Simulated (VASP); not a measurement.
Set up this calculation in VASP 6.6.1, as the native input.

| Quantity | Value |
| --- | --- |
| Task | single point |
| Functional | PBE |
| Potentials or basis | VASP PAW PBE potentials, release 64 (As, Se) |
| Cutoff | 500 eV |
| k mesh | 4 × 4 × 4 |
| Occupations | gaussian, width 0.2 eV |
| Spin | no spin polarisation |
| Dipole correction | no |
| Further INCAR settings | ALGO = Normal; EDIFF = 1e-06; NBANDS = 21 |

The structure of As4Se lies in POSCAR:

```
As4Se
1.0
   -3.9230251607      3.9230251607      1.7522703498
    3.9230251607     -3.9230251607      1.7522703498
    3.9230251607      3.9230251607     -1.7522703498
As Se
4 1
Direct
    0.1901881017      0.5003126232      0.6905007249
    0.4996873768      0.1901881017      0.6898754785
    0.8098118983      0.4996873768      0.3094992751
    0.5003126232      0.8098118983      0.3101245215
    0.0000000000      0.0000000000      0.0000000000
```

The input as run:

INCAR

```
PREC = Accurate
ENCUT = 500
EDIFF = 1E-6
ISMEAR = 0
SIGMA = 0.2
LREAL = False
LASPH = True
NELM = 120
ALGO = Normal
ISIF = 2
LWAVE = False
LCHARG = False
GGA = PE
NBANDS = 21
GGA_COMPAT = False
```

KPOINTS

```
regular mesh
0
Gamma
  4 4 4
```

Potentials or basis: VASP PAW PBE potentials, release 64 (As, Se).

The run is started by

```console
$ cat potpaw_PBE.64/As/POTCAR potpaw_PBE.64/Se/POTCAR > POTCAR
$ mpirun -np 1 vasp_std > vasp.out
```

Results of the run:

The pressure is 0.0 GPa and the largest force is 0.036 eV/Å. The band gap on the k mesh is zero (bands 13 and 14 overlap by 1.63 eV).

Caveat: the k points lie up to 0.49 Å⁻¹ apart, too coarse for converged energies and pressures of a metal.

Run time: 31 s on 1 thread of Intel Xeon 8481C, with other jobs on the host, peak memory 0.26 GiB.
